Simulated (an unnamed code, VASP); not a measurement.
**NbAs: VASP beside the unnamed code**

Contents of INCAR:

```
SYSTEM = NbAs
PREC     = Accurate       ! precision mode
ENCUT    = 600            ! plane-wave cutoff, eV
EDIFF    = 1E-6           ! SCF threshold, eV
ISMEAR   = 0              ! smearing method
SIGMA    = 0.1            ! smearing width, eV
LREAL    = .FALSE.        ! projectors in reciprocal space
LASPH    = .TRUE.         ! aspherical terms in the spheres
NELM     = 80             ! most SCF steps
ALGO     = Normal         ! electronic algorithm
ISIF     = 3              ! what is computed and relaxed
LWAVE    = .FALSE.        ! write WAVECAR
LCHARG   = .FALSE.        ! write CHGCAR
GGA      = PE             ! functional
IBRION   = 2              ! ionic algorithm
NSW      = 90             ! ionic steps
EDIFFG   = -0.04          ! ionic threshold
```

File KPOINTS:

```
regular mesh
0
G
  6 6 6
  0 0 0
```

POSCAR

```
NbAs
1.0
    0.0000000000      2.6401440551      2.6401440551
    2.6401440551      0.0000000000      2.6401440551
    2.6401440551      2.6401440551      0.0000000000
Nb As
1 1
Direct
    0.0000000000      0.0000000000      0.0000000000
    0.7500000000      0.7500000000      0.7500000000
```

Input for the unnamed code:

```yaml
crystal:
  lattice:
    - [0.0, 2.6401440551, 2.6401440551]
    - [2.6401440551, 0.0, 2.6401440551]
    - [2.6401440551, 2.6401440551, 0.0]
  atoms:
    - { symbol: Nb, position: [0.0, 0.0, 0.0] }
    - { symbol: As, position: [0.75, 0.75, 0.75] }
basis:
  ecutwfc: 420
kpoints:
  mp_grid: { grid: [6, 6, 6] }
hamiltonian:
  xc: pbe
scf:
  occupations: { method: gaussian, width: 0.1 }
  lower_state_search: "off"
output:
  forces: true
  stress: true
  eigenvalues: true
relax:
  adjacent_minimum: "off"
  f_tol: 0.04
  max_steps: 70
  cell: { stress_tol: 0.4 }
```

Alike in both runs: task relaxation of cell and atoms; functional PBE; k mesh 6 × 6 × 6; occupations gaussian, width 0.1 eV; no spin polarisation.

```csv
,VASP,unnamed code
version,VASP 6.6.1,unnamed code
potentials or method,"VASP PAW PBE potentials, release 64 (Nb_sv, As)","scalar-relativistic, plane waves, PAW"
plane-wave cutoff (eV),600,420
valence electrons in the cell,18,28
```

|  | VASP | unnamed code | unnamed code less VASP |
| --- | --- | --- | --- |
| gap on the k mesh at the Fermi level, each at its own relaxed structure (eV) | none | none | - |
| relaxed volume (Å³/atom) | 24.57 | 24.49 | -0.084 |
| relaxed length of the cell vector where the two differ most in proportion (Å) | 4.112 | 4.107 | -0.0047 |

A gap of «none» marks a metal or a gap that the smearing closes. VASP's potentials hold 18 valence electrons a cell and the unnamed code's 28, so a difference there can come from the potentials and not from the codes.

Noted on VASP's run: the volume moved by over 15 %.

Time and hardware:

- unnamed code: 7.2 s of wall time on 1 thread of an Intel Xeon 6975P-C (Granite Rapids), started by `dft run input.yaml --threads 1 --pin off --max-ram 2560MiB --backend cpu --events-out ev --progress --plain --runs-dir out`.

Each time is that of a single run on a shared host, so it is rough. The unnamed code's time covers its whole relaxation, of 6 steps. The unnamed code was a development build. These times show the scale of the cost.
